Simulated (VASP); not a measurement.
Here is a VASP 6.6.1 calculation.

File INCAR:

```
SYSTEM = Al3Ni3O
PREC = Accurate ; ENCUT = 520
EDIFF = 1E-6 ; ISMEAR = 0
SIGMA = 0.1 ; LREAL = .False.
LASPH = .True. ; NELM = 60
ALGO = Fast ; ISIF = 2
LWAVE = .False. ; LCHARG = .False.
LDIPOL = .True. ; IDIPOL = 3
DIPOL = 0.5 0.5 0.488 ; GGA = PS
IBRION = 2 ; NSW = 90
EDIFFG = -0.03 ; KPAR = 4
```

File KPOINTS:

```
regular mesh
0
Gamma
  10 10 1
  0 0 0
```

POSCAR

```
Al3Ni3O
1.0
    2.8621655520      0.0000000000      0.0000000000
    0.0000000000      2.8621655520      0.0000000000
    0.0000000000      0.0000000000     26.1554138800
Ni Al O
3 3 1
Selective dynamics
Direct
    0.5000000000      0.5000000000      0.3249805198  F F F
    0.5000000000      0.5000000000      0.4344097021  F F F
    0.5000000000      0.5000000000      0.5461081494  T T T
    0.0000000000      0.0000000000      0.3796951110  F F F
    0.0000000000      0.0000000000      0.4892465302  T T T
    0.0000000000      0.0000000000      0.5974672389  T T T
    0.0000000000      0.5000000000      0.6441115018  T T T
```

Potentials or basis: VASP PAW PBE potentials, release 64 (Ni, Al, O).

Command:

```sh
$ cat potpaw_PBE.64/Ni/POTCAR potpaw_PBE.64/Al/POTCAR potpaw_PBE.64/O/POTCAR > POTCAR
$ mpirun -np 4 vasp_std > vasp.out
```

**Question.** Estimate the energy gained by relaxing.

**Answer.** 119.7 meV/atom.

**Question.** What does it give for the band gap on the k mesh?

**Answer.** Zero (an odd number of electrons rules out a gap without spin polarisation).

Final structure:
```cif
data_structure
_symmetry_space_group_name_H-M 'P 1'
_symmetry_Int_Tables_number 1
_cell_length_a 2.8622
_cell_length_b 2.8622
_cell_length_c 26.1554
_cell_angle_alpha 90.000
_cell_angle_beta 90.000
_cell_angle_gamma 90.000
_cell_volume 214.26
loop_
_atom_site_label
_atom_site_type_symbol
_atom_site_fract_x
_atom_site_fract_y
_atom_site_fract_z
_atom_site_occupancy
Ni1 Ni 0.50000 0.50000 0.32498 1
Ni2 Ni 0.50000 0.50000 0.43441 1
Ni3 Ni 0.50000 0.50000 0.54149 1
Al1 Al 0.00000 0.00000 0.37970 1
Al2 Al 0.00000 0.00000 0.48948 1
Al3 Al 0.00000 0.00000 0.60531 1
O1 O 0.00000 0.50000 0.64006 1
```

Caveat: the run has no spin polarisation. With open d or f shells a metallic result of PBEsol can be an artefact of self-interaction; +U or a hybrid may open a gap.

Time and hardware: the PBEsol relaxation behind this (7 atoms in its input) took 17 min on 4 MPI ranks of virtual AMD Turin. The host was shared with other jobs, which can slow a run.
